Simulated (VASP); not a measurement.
Runs of VASP 6.6.1 on TaN. Symmetry: P-62m, No. 189, hexagonal system. Conventional cell: a = 5.196 Å, b = 5.196 Å, c = 2.911 Å, α = 90.00°, β = 90.00°, γ = 120.00°. Ta (site symmetry -6) has 6 N at 2.16 Å and 5 Ta at 2.91 to 3.00 Å within 3.0 Å. Within 2.7 Å of Ta (site symmetry -62m) lie 3 N at 2.04 Å. Within 3.0 Å of N (site symmetry m2m) lie 5 Ta at 2.04 to 2.16 Å and 6 N at 2.77 to 2.91 Å. 

| k mesh | gap on the mesh (eV) | pressure (GPa) | largest force (eV/Å) |
| --- | --- | --- | --- |
| 2 × 2 × 3 | none | 6.4 | 0.39 |
| 4 × 4 × 6 | none | (b) | 0.06 |
| 5 × 5 × 7 | none | 5.6 | 0.04 |
| 3 × 3 × 5 | none | (a) | 0.08 |
| 3 × 3 × 4 | none | 6.0 | 0.09 |

Alike in all rows: task single point; level PBE; potentials or basis VASP PAW PBE potentials, release 64 (Ta_pv, N); no spin polarisation; cell as given; cutoff (eV) 600; smearing fermi-dirac 0.1 eV.

Q: Fill in the values left out.

A: (a) 5.8; (b) 5.7.

Caveats: some runs use coarse meshes; spin-orbit coupling is left out, which moves the levels of the heavy elements; the cell stands under pressure (at least some runs).

A k mesh can miss the band edges, and the runs leave out spin-orbit coupling on Ta.

A gap of «none» marks levels without a gap at the run's occupations.

Run times: 5 timed runs behind this (PBE single point; inputs of 6 atoms) needed 18 to 47 s of wall time each (median 28 s), on one MPI rank of Intel Xeon Platinum 8259CL (Skylake/Cascade Lake). Launch command: `mpirun -np 1 vasp_std > vasp.out`. The hosts were shared with other jobs.
